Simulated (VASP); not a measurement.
# Al (Fm-3m) in VASP: relaxation of cell and atoms with PBE

Aim: the relaxation of cell and atoms of Al with PBE.

Everything below comes from runs of VASP 6.6.1. Logs are shortened: lines on timing, memory, paths and dates and some standing lists are left out, and cuts for length are marked.

**1. The cell of the first run**

The structure is cubic, space group Fm-3m (No. 225). Conventional cell: a = 4.047 Å, b = 4.047 Å, c = 4.047 Å, α = 90.00°, β = 90.00°, γ = 90.00°. Al (site symmetry m-3m) has 12 Al at 2.86 Å within 3.8 Å.

**2. Relaxation of cell and atoms, PBE**

The input, INCAR:

```
SYSTEM = Al
PREC = Accurate ; ENCUT = 500
EDIFF = 1E-7 ; ISMEAR = 1
SIGMA = 0.1 ; LREAL = .False.
LASPH = .True. ; NELM = 120
ALGO = Normal ; ISIF = 3
LWAVE = .False. ; LCHARG = .False.
GGA = PE ; IBRION = 2
NSW = 80 ; EDIFFG = -0.03
GGA_COMPAT = .False. ; NELMIN = 4
```

The input, KPOINTS:

```
regular mesh
0
Gamma
  9 9 9
  0 0 0
```

The input, POSCAR:

```
Al
1.0
    0.0000000000      2.0236338494      2.0236338494
    2.0236338494      0.0000000000      2.0236338494
    2.0236338494      2.0236338494      0.0000000000
Al
1
Direct
    0.0000000000      0.0000000000      0.0000000000
```

Potentials or basis: VASP PAW PBE potentials, release 64 (Al).

Command:

```sh
$ cat potpaw_PBE.64/Al/POTCAR > POTCAR
$ mpirun -np 1 vasp_std > vasp.out
```

OUTCAR:

```text
SYSTEM = Al
   PREC = Accurate
   ENCUT = 500
   EDIFF = 1E-7
   ISMEAR = 1
   LREAL = .False.
   LASPH = .True.
   NELM = 120
   ISIF = 3
   GGA = PE
   IBRION = 2
   NSW = 80
   EDIFFG = -0.03
   NELMIN = 4

 ion  position               nearest neighbor table
   1  0.000  0.000  0.000-

  LATTYP: Found a face centered cubic cell.
 ALAT       =     4.0472676988

  Lattice vectors:

 A1 = (   0.0000000000,   2.0236338494,   2.0236338494)
 A2 = (   2.0236338494,   0.0000000000,   2.0236338494)
 A3 = (   2.0236338494,   2.0236338494,   0.0000000000)

Analysis of symmetry for initial positions (statically):
=====================================================================
 Subroutine PRICEL returns:
 Original cell was already a primitive cell.

 Routine SETGRP: Setting up the symmetry group for a
 face centered cubic supercell.

 Subroutine GETGRP returns: Found 48 space group operations
 (whereof 48 operations were pure point group operations)
 out of a pool of 48 trial point group operations.

The static configuration has the point symmetry O_h .

Analysis of symmetry for dynamics (positions and initial velocities):
=====================================================================
 Subroutine PRICEL returns:
 Original cell was already a primitive cell.

 Routine SETGRP: Setting up the symmetry group for a
 face centered cubic supercell.

 Subroutine GETGRP returns: Found 48 space group operations
 (whereof 48 operations were pure point group operations)
 out of a pool of 48 trial point group operations.

The dynamic configuration has the point symmetry O_h .

 Subroutine INISYM returns: Found 48 space group operations
 (whereof 48 operations are pure point group operations),
 and found     1 'primitive' translations

----------------------------------------------------------------------------------------

                                     Primitive cell

  volume of cell :      16.5739

  direct lattice vectors                    reciprocal lattice vectors
     0.000000000  2.023633849  2.023633849    -0.247080271  0.247080271  0.247080271
     2.023633849  0.000000000  2.023633849     0.247080271 -0.247080271  0.247080271
     2.023633849  2.023633849  0.000000000     0.247080271  0.247080271 -0.247080271

  length of vectors
     2.861850435  2.861850435  2.861850435     0.427955583  0.427955583  0.427955583

  position of ions in fractional coordinates (direct lattice)
     0.000000000  0.000000000  0.000000000

  ion indices of the primitive-cell ions
   primitive index   ion index
                 1           1

----------------------------------------------------------------------------------------

 KPOINTS: regular mesh

Automatic generation of k-mesh.
 Grid dimensions read from file:
 generate k-points for:    9    9    9

 Generating k-lattice:

  Cartesian coordinates                     Fractional coordinates (reciprocal lattice)
    -0.027453363  0.027453363  0.027453363     0.111111111  0.000000000  0.000000000
     0.027453363 -0.027453363  0.027453363     0.000000000  0.111111111  0.000000000
     0.027453363  0.027453363 -0.027453363     0.000000000  0.000000000  0.111111111

  Length of vectors
     0.047550620  0.047550620  0.047550620

  Shift w.r.t. Gamma in fractional coordinates (k-lattice)
     0.000000000  0.000000000  0.000000000

 Subroutine IBZKPT returns following result:
 ===========================================

 Found     35 irreducible k-points:

 Following reciprocal coordinates:
            Coordinates               Weight
  0.000000  0.000000  0.000000      1.000000
  0.111111  0.000000  0.000000      8.000000
  0.222222  0.000000  0.000000      8.000000
  0.333333  0.000000  0.000000      8.000000
  0.444444  0.000000  0.000000      8.000000
  0.111111  0.111111  0.000000      6.000000
[... 16 lines left out ...]
 -0.333333  0.333333  0.000000     12.000000
  0.444444  0.444444  0.000000      6.000000
 [... further k-points ...]
   k-points           NKPTS =     35   k-points in BZ     NKDIM =     35   number of bands    NBANDS=      5
   number of dos      NEDOS =    301   number of ions     NIONS =      1
   total plane-waves  NPLWV =  13824
   dimension x,y,z NGX =    24 NGY =   24 NGZ =   24
   dimension x,y,z NGXF=    48 NGYF=   48 NGZF=   48
   ions per type =               1
   NGX,Y,Z   is equivalent  to a cutoff of  13.94, 13.94, 13.94 a.u.
   NGXF,Y,Z  is equivalent  to a cutoff of  27.88, 27.88, 27.88 a.u.
 SYSTEM =  Al
   PREC   = accura    normal or accurate (medium, high low for compatibility)
   ISTART =      0    job   : 0-new  1-cont  2-samecut
   ICHARG =      2    charge: 1-file 2-atom 10-const
   ISPIN  =      1    spin polarized calculation?
   LNONCOLLINEAR =      F non collinear calculations
   LSORBIT =      F    spin-orbit coupling
   LASPH  =      T    aspherical Exc in radial PAW
   ENCUT  =  500.0 eV  36.75 Ry    6.06 a.u.   5.22  5.22  5.22*2*pi/ulx,y,z
   NELM   =    120;   NELMIN=  4; NELMDL= -5     # of ELM steps
   EDIFF  = 0.1E-06   stopping-criterion for ELM
   LREAL  =      F    real-space projection
   EDIFFG = -.3E-01   stopping-criterion for IOM
   NSW    =     80    number of steps for IOM
   IBRION =      2    ionic relax: 0-MD 1-quasi-New 2-CG
   NFREE  =      1    steps in history (QN), initial steepest desc. (CG)
   ISIF   =      3    stress and relaxation
   ISYM   =      2    0-nonsym 1-usesym 2-fastsym
   POTIM  = 0.5000    time-step for ionic-motion
   TEBEG  =    0.0;   TEEND  =   0.0 temperature during run
   PSTRESS=    0.0 pullay stress
   NELECT =       3.0000    total number of electrons
   NUPDOWN=      -1.0000    fix difference up-down
   EMIN   =  10.00;   EMAX   =-10.00  energy-range for DOS
   EFERMI =   0.00;   METHOD = LEGACY
   ISMEAR =     1;   SIGMA  =   0.10  broadening in eV -4-tet -1-fermi 0-gaus
   EFERMI_NEDOS =   21; number of points for ismear=-14 and -15
   IALGO  =     38    algorithm
   IMIX   =      4    mixing-type and parameters
     AMIX     =   0.40;   BMIX     =  1.00
     AMIX_MAG =   1.60;   BMIX_MAG =  1.00
  volume/ion in A,a.u.               =      16.57       111.85
  Fermi-wavevector in a.u.,A,eV,Ry     =   0.926062  1.750003 11.668227  0.857591
  Thomas-Fermi vector in A             =   2.051984
   LORBIT       =      0    0 simple, 1 ext, 2 COOP (PROOUT), +10 PAW based schemes
   GGA     = PE    functional components
   LHFCALC =     F    Hartree Fock is set to
   AEXX    =    0.0000 exact exchange contribution
   IVDW    =     0    specifies the selected vdW correction
   LEPSILON=     F    determine dielectric tensor
   LRPA    =     F    only Hartree local field effects (RPA)
 conjugate gradient relaxation of ions
 non-spin polarized calculation
 Methfessel and Paxton  Order N= 1 SIGMA  =   0.10
  energy-cutoff  :      500.00
  volume of cell :       16.57
 maximum number of plane-waves:       432
 NGX is ok and might be reduce to    24

 number of electron       3.0000000 magnetization

 Free energy of the ion-electron system (eV)
  ---------------------------------------------------
  ext. energy  EPLUGINS =         0.00000000
  ---------------------------------------------------
  free energy    TOTEN  =        -3.71556323 eV

  energy without entropy =       -3.71434654  energy(sigma->0) =       -3.71515767

 E-fermi :   7.9356     XC(G=0): -10.1797

 val. band max:        7.8177434440   @ k =   0.4444   0.4444   0.0000
 cond. band min:       7.9611327298   @ k =  -0.4444   0.3333   0.1111
 fundamental gap:      0.1433892858
 Fermi energy:         7.9355797149

 k-point     1 :       0.0000    0.0000    0.0000
  band No.  band energies     occupation
      1      -3.1493      2.00000
      2      20.5491      0.00000
      3      20.5491      0.00000
      4      20.5491      0.00000
      5      22.0077      0.00000

 k-point     2 :       0.1111    0.0000    0.0000
  band No.  band energies     occupation
      1      -2.8149      2.00000
      2      16.8107      0.00000
      3      19.7185      0.00000
      4      19.7185      0.00000
      5      22.6577      0.00000

 k-point     3 :       0.2222    0.0000    0.0000
  band No.  band energies     occupation
      1      -1.8165      2.00000
      2      12.4235      0.00000
      3      18.9447      0.00000
      4      18.9447      0.00000
      5      22.3287      0.00000

 k-point     4 :       0.3333    0.0000    0.0000
  band No.  band energies     occupation
      1      -0.1678      2.00000
      2       8.4485     -0.00000
      3      18.6910      0.00000
      4      18.6910      0.00000
      5      21.2789      0.00000

 k-point     5 :       0.4444    0.0000    0.0000
  band No.  band energies     occupation
      1       2.1089      2.00000
      2       4.9981      2.00000
      3      18.9920      0.00000
      4      18.9920      0.00000
      5      19.8604      0.00000

 k-point     6 :       0.1111    0.1111    0.0000
  band No.  band energies     occupation
      1      -2.7036      2.00000
      2      18.1588      0.00000
      3      18.1588      0.00000
      4      18.4355      0.00000
      5      21.0617      0.00000
[... 113 lines left out ...]
 k-point    21 :       0.4444    0.3333    0.0000
  band No.  band energies     occupation
      1       2.4208      2.00000
      2      10.1339      0.00000
      3      10.8491      0.00000
      4      14.0988      0.00000
      5      15.4315      0.00000

 k-point    22 :      -0.4444    0.3333    0.0000
  band No.  band energies     occupation
      1       4.6128      2.00000
      2       7.4588      2.00000
      3       8.7134     -0.00000
      4      14.3879      0.00000
      5      15.9924      0.00000

 k-point    23 :      -0.3333    0.3333    0.0000
  band No.  band energies     occupation
      1       4.6579      2.00000
      2       6.8835      2.00000
      3       8.3408     -0.00000
      4      15.2501      0.00000
      5      17.0129      0.00000

 k-point    24 :       0.4444    0.4444    0.0000
  band No.  band energies     occupation
      1       3.7713      2.00000
      2       7.8177      2.07021
      3      13.3215      0.00000
      4      13.6230      0.00000
      5      13.6230      0.00000

 [... further k-points ...]

------------------------ aborting loop because EDIFF is reached ----------------------------------------

  FORCE on cell =-STRESS in cart. coord.  units (eV):
  Direction    XX          YY          ZZ          XY          YZ          ZX
  --------------------------------------------------------------------------------------
  -------------------------------------------------------------------------------------
  Total       -0.0040061     -0.0040061     -0.0040061      0.0000000     -0.0000000     -0.0000000
  in kB       -0.3872675     -0.3872675     -0.3872675      0.0000000     -0.0000000     -0.0000000
  external PRESSURE =      -0.3872675 kB  Pullay stress =       0.0000000 kB

 VOLUME and BASIS-vectors are now :
 -----------------------------------------------------------------------------
  energy-cutoff  :      500.00
  volume of cell :       16.57
      direct lattice vectors                 reciprocal lattice vectors
     0.000000000  2.023633849  2.023633849    -0.247080271  0.247080271  0.247080271
     2.023633849  0.000000000  2.023633849     0.247080271 -0.247080271  0.247080271
     2.023633849  2.023633849  0.000000000     0.247080271  0.247080271 -0.247080271

 POSITION                                       TOTAL-FORCE (eV/Angst)
 -----------------------------------------------------------------------------------
      0.00000      0.00000      0.00000         0.000000      0.000000      0.000000
 -----------------------------------------------------------------------------------
    total drift:                                0.000000      0.000000      0.000000

  FREE ENERGIE OF THE ION-ELECTRON SYSTEM (eV)
  ---------------------------------------------------
  free  energy   TOTEN  =        -3.7155632304 eV

  energy  without entropy=       -3.7143465437  energy(sigma->0) =       -3.71515767

 reached required accuracy - stopping structural energy minimisation
```

Wall time 4.7 s (1 thread of Intel Xeon 8481C, shared host); peak memory 0.13 GiB.

What came out:

| Item | Value |
| --- | --- |
| Free energy | -3.7156 eV |
| Pressure after relaxing | 0.0 GPa |
| Band gap on the k mesh | zero (an odd number of electrons rules out a gap without spin polarisation) |

Final structure:
```
Al
1.0
     0.00000    2.02363    2.02363
     2.02363    0.00000    2.02363
     2.02363    2.02363    0.00000
Al
1
Direct
  0.00000 0.00000 0.00000
```

Levels at points of the mesh, in eV from the Fermi level:
```
           k point  band 1  band 2  band 3  band 4
(0.00, 0.00, 0.00)  -11.08   12.61   12.61   12.61
```

The gap in the log of VASP goes by the Fermi energy; the results here count the filled bands.